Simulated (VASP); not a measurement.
Set up this calculation in VASP 6.6.1, as the native input.

```yaml
Task: single point
Functional: LDA
Potentials_or_basis: VASP PAW LDA potentials, release 64 (Sn_d, Se)
Cutoff: 520 eV
k_mesh: 9 × 9 × 6
Occupations: gaussian, width 0.05 eV
Spin: no spin polarisation
Dipole_correction: no
Further_INCAR_settings: ALGO = Normal; EDIFF = 1e-06; NBANDS = 20
```

The structure of SnSe2 lies in POSCAR:

```
SnSe2
1.0
    3.8109987816      0.0000000000      0.0000000000
   -1.9054993908      3.7954850224      0.0000000000
    0.0000000000      0.0000000000      6.1370000000
Sn Se
1 2
Direct
    0.0000000000      0.0000000000      0.0000000000
    0.3333333333      0.6666666667      0.2500000000
    0.6666666667      0.3333333333      0.7500000000
```

This cell differs from its parent crystal: strain +0.1500 x Voigt [0, 1, 0, 0, 0, 0].

One way to write it, as run:

INCAR

```
ALGO = Normal
EDIFF = 1E-6
ENCUT = 520
GGA = CA
ISIF = 2
ISMEAR = 0
LASPH = True
LCHARG = False
LREAL = False
LWAVE = False
NBANDS = 20
NELM = 80
PREC = Accurate
SIGMA = 0.05
```

KPOINTS

```
k-points
0
Gamma
  9 9 6
```

Potentials or basis: VASP PAW LDA potentials, release 64 (Sn_d, Se).

Run with:

```console
$ cat potpaw_LDA.64/Sn_d/POTCAR potpaw_LDA.64/Se/POTCAR > POTCAR
$ mpirun -np 1 vasp_std > vasp.out
```

It gave:

```
Pressure               : -6.2 GPa
Largest force          : 0.322 eV/Å
Band gap on the k mesh : zero (bands 13 and 14 overlap by 0.02 eV)
```

Caveat: the cell differs from its parent crystal (strain +0.1500 x Voigt [0, 1, 0, 0, 0, 0]); the stress differs along the axes, from -11 to -4 GPa; semilocal functionals underestimate gaps, and a narrow one can read as zero; spin-orbit coupling is left out, which moves the levels of the heavy elements.

Wall time 110 s on 1 thread of Intel(R) Xeon(R) Platinum 8488C (Sapphire Rapids), on a shared host, peak memory 0.34 GiB.
